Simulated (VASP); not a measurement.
A run of VASP 6.6.1 is set up as follows.

The input INCAR:

```
SYSTEM = PbSe
PREC     = Accurate       ! precision mode
ENCUT    = 520            ! plane-wave cutoff, eV
EDIFF    = 1E-6           ! SCF threshold, eV
ISMEAR   = -1             ! smearing method
SIGMA    = 0.02           ! smearing width, eV
LREAL    = .FALSE.        ! projectors in reciprocal space
LASPH    = .TRUE.         ! aspherical terms in the spheres
NELM     = 80             ! most SCF steps
ALGO     = Normal         ! electronic algorithm
ISIF     = 2              ! what is computed and relaxed
LWAVE    = .FALSE.        ! write WAVECAR
LCHARG   = .FALSE.        ! write CHGCAR
GGA      = PE             ! functional
NBANDS   = 17             ! bands
```

Contents of KPOINTS:

```
regular mesh
0
G
  8 8 8
  0 0 0
```

Contents of POSCAR:

```
PbSe
1.0
    0.0413749616      3.0991901589      3.0991901589
    3.0991901589      0.0413749616      3.0991901589
    3.0991901589      3.0991901589      0.0413749616
Pb Se
1 1
Direct
    0.0000000000      0.0000000000      0.0000000000
    0.5000000000      0.5000000000      0.5000000000
```

Potentials or basis: VASP PAW PBE potentials, release 64 (Pb_d, Se).

Run with:

```bash
$ cat potpaw_PBE.64/Pb_d/POTCAR potpaw_PBE.64/Se/POTCAR > POTCAR
$ mpirun -np 1 vasp_std > vasp.out
```

(1) Predict the pressure.

(2) What does it give for the band gap on the k mesh?

Results:

(1) 1.4 GPa.

(2) 0.23 eV (least direct gap 0.34 eV).

Caveat: the cell differs from its parent crystal (epitaxial 111 strain -1.0%); spin-orbit coupling is left out, which moves the levels of the heavy elements.

The PBE single point behind this (2 atoms in its input) took 52 s (wall time) on one MPI rank of Intel Xeon Platinum 8488C (Sapphire Rapids). The host was shared with other jobs.
